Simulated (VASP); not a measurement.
# Cr: single point with RPBE

Crystal: Cr.

```
Cr
1.0
     1.14705   -2.46703    0.00000
     1.14705    2.46703    0.00000
     0.00000    0.00000    4.06431
Cr
2
Cartesian
  1.1471 -1.8282 3.0482
  1.1471 1.8282 1.0161
```

- Program: VASP 6.6.1
- Task: single point
- Functional: RPBE
- Potentials or basis: VASP PAW PBE potentials, release 64 (Cr_pv)
- Cutoff: 520 eV
- k mesh: 13 × 13 × 7
- Occupations: gaussian, width 0.02 eV
- Spin: collinear spin, ferromagnetic start
- Starting moments: [3.0, 3.0] μB
- Dipole correction: no
- Further INCAR settings: ALGO = Normal; EDIFF = 1e-06; NBANDS = 23

```json
{"Pressure": "12.4 GPa", "Largest force": "0.204 eV/Å", "Band gap on the k mesh": "zero (filled and empty bands overlap)", "Net moment": "0.00 μB per cell", "Valence electrons inside the program's atomic spheres": "Cr 11.12"}
```

Forces on the atoms (eV/Å):
```
Cr   0.000  0.204  0.000
Cr   0.000 -0.204  0.000
```

Stress tensor (GPa, compression positive):
```
13.08  0.00  0.00
 0.00  9.12  0.00
 0.00  0.00 14.95
```

Levels at points of the mesh, in eV from the Fermi level:
Spin up:
```csv
k point,band 8,band 9,band 10,band 11,band 12,band 13,band 14,band 15,band 16,band 17
"(0.00, 0.00, 0.00)",-4.33,-2.16,-1.94,-0.87,0.19,0.99,1.03,1.07,1.72,1.87
```
Spin down:
```csv
k point,band 8,band 9,band 10,band 11,band 12,band 13,band 14,band 15,band 16,band 17
"(0.00, 0.00, 0.00)",-4.33,-2.16,-1.94,-0.87,0.19,0.99,1.03,1.07,1.72,1.87
```

Run time: 4.4 min on 1 thread of Oxide Virtual Turin-like Processor (shared host), peak memory 0.22 GiB.

Caveat: the stress differs along the axes, from 9 to 15 GPa; an empty level that is flat over the whole mesh can mark a ghost state of the potentials, or a narrow d or f band; the moments typed at the start vanished in this run; the PAW data sets were made with another functional, which shifts forces and pressure a little.
